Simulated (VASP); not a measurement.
Set up this calculation in VASP 6.6.1, as the native input.

```yaml
Task: single point
Functional: r2SCAN
Potentials_or_basis: VASP PAW PBE potentials, release 64 (Sn_d, O)
Cutoff: 520 eV
k_mesh: 8 × 8 × 8
Occupations: gaussian, width 0.01 eV
Spin: no spin polarisation
Dipole_correction: no
Further_INCAR_settings: ALGO = Normal; EDIFF = 1e-07; NBANDS = 20
```

SnO2:

```
CELL_PARAMETERS angstrom
1.66929 0.96377 4.95556
-1.66929 0.96377 4.95556
0.00000 -1.92753 4.95556
ATOMIC_POSITIONS crystal
Sn 0.50000 0.50000 0.50000
O 0.23717 0.23717 0.23717
O 0.76283 0.76283 0.76283
```

These files were run (other wordings do the same):

POSCAR

```
SnO2
1.0
    1.6692930313      0.9637667758      4.9555562627
   -1.6692930313      0.9637667758      4.9555562627
    0.0000000000     -1.9275335516      4.9555562627
Sn O
1 2
Direct
    0.5000000000      0.5000000000      0.5000000000
    0.2371700000      0.2371700000      0.2371700000
    0.7628300000      0.7628300000      0.7628300000
```

INCAR.step1

```
PREC     = Accurate       # precision mode
ENCUT    = 520            # plane-wave cutoff, eV
ISMEAR   = 0              # smearing method
SIGMA    = 0.01           # smearing width, eV
LREAL    = False          # projectors in reciprocal space
LASPH    = True           # aspherical terms in the spheres
NELM     = 60             # most SCF steps
NBANDS   = 20             # bands
GGA      = PE             # functional
ALGO     = Normal         # electronic algorithm
EDIFF    = 1E-4           # SCF threshold, eV
LWAVE    = True           # write WAVECAR
LCHARG   = False          # write CHGCAR
```

INCAR.step2

```
PREC     = Accurate       # precision mode
ENCUT    = 520            # plane-wave cutoff, eV
EDIFF    = 1E-7           # SCF threshold, eV
ISMEAR   = 0              # smearing method
SIGMA    = 0.01           # smearing width, eV
LREAL    = False          # projectors in reciprocal space
LASPH    = True           # aspherical terms in the spheres
NELM     = 60             # most SCF steps
ALGO     = Normal         # electronic algorithm
ISIF     = 2              # what is computed and relaxed
LWAVE    = False          # write WAVECAR
LCHARG   = False          # write CHGCAR
METAGGA  = R2SCAN         # meta-GGA
LMIXTAU  = True         
NBANDS   = 20             # bands
ISTART   = 1
```

KPOINTS

```
regular mesh
0
Gamma
  8 8 8
```

Potentials or basis: VASP PAW PBE potentials, release 64 (Sn_d, O).

Launch:

```sh
$ cat potpaw_PBE.64/Sn_d/POTCAR potpaw_PBE.64/O/POTCAR > POTCAR
$ cp INCAR.step1 INCAR
$ mpirun -np 1 vasp_std > vasp.out
$ cp INCAR.step2 INCAR
$ mpirun -np 1 vasp_std > vasp.out
```

It gave:

```json
{
  "Pressure": "-16.7 GPa",
  "Largest force": "1.399 eV/Å",
  "Band gap on the k mesh": "1.81 eV (least direct gap 1.86 eV)"
}
```

Caveat: the stress differs along the axes, from -19 to -12 GPa; the PAW data sets were made with another functional, which shifts forces and pressure a little; spin-orbit coupling is left out, which moves the levels of the heavy elements.

Run time: 7.3 min on 1 thread of Intel(R) Xeon(R) Platinum 8559C (Emerald Rapids), on a shared host, peak memory 0.28 GiB.
